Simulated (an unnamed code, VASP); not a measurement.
**ZrB2 in VASP and in the unnamed code**

```xyz
3
Lattice="3.1329 0.0000 0.0000 -1.5665 2.7132 0.0000 0.0000 0.0000 3.4891" Properties=species:S:1:pos:R:3 pbc="T T T"
Zr    0.0000    0.0000    0.0000
B     0.0000    1.8088    1.7445
B     1.5665    0.9044    1.7445
```

Alike in both runs: functional LDA; k mesh 18 × 18 × 12; occupations gaussian, width 0.1 eV; no spin polarisation.

The unnamed code relaxed the structure, and its values are those at the end. VASP's run is a single point on that final structure, the one shown.

|  | VASP | unnamed code |
| --- | --- | --- |
| version | VASP 6.6.1 | unnamed code |
| potentials or method | VASP PAW LDA potentials, release 64 (Zr_sv, B) | scalar-relativistic, plane waves, PAW |
| plane-wave cutoff (eV) | 520 | 420 |
| valence electrons in the cell | 18 | 18 |

|  | VASP | unnamed code | unnamed code less VASP |
| --- | --- | --- | --- |
| gap on the k mesh at the Fermi level (eV) | none | none | - |
| pressure (GPa) | 0.5 | 0.0 | -0.50 |

LDA's correlation is that of Perdew and Zunger in VASP and of Perdew and Wang (1992) in the unnamed code. A gap of «none» marks a metal or a gap that the smearing closes.

How long it took:

|  | VASP | unnamed code |
| --- | --- | --- |
| wall time | not given | 4.4 s |
| run on | 1 core | 8 threads |
| processor | Intel Xeon Platinum 8488C (Sapphire Rapids) | Arm Neoverse V2 |
| launch command | `mpirun -np 1 vasp_std > vasp.out` | `dft run input.yaml --threads 8 --pin off --max-ram 20480MiB --backend cpu --events-out ev --progress --plain --runs-dir out` |

Each time is that of a single run on a shared host, so it is rough. The unnamed code's time covers its whole relaxation, of 6 steps. The unnamed code was a development build.
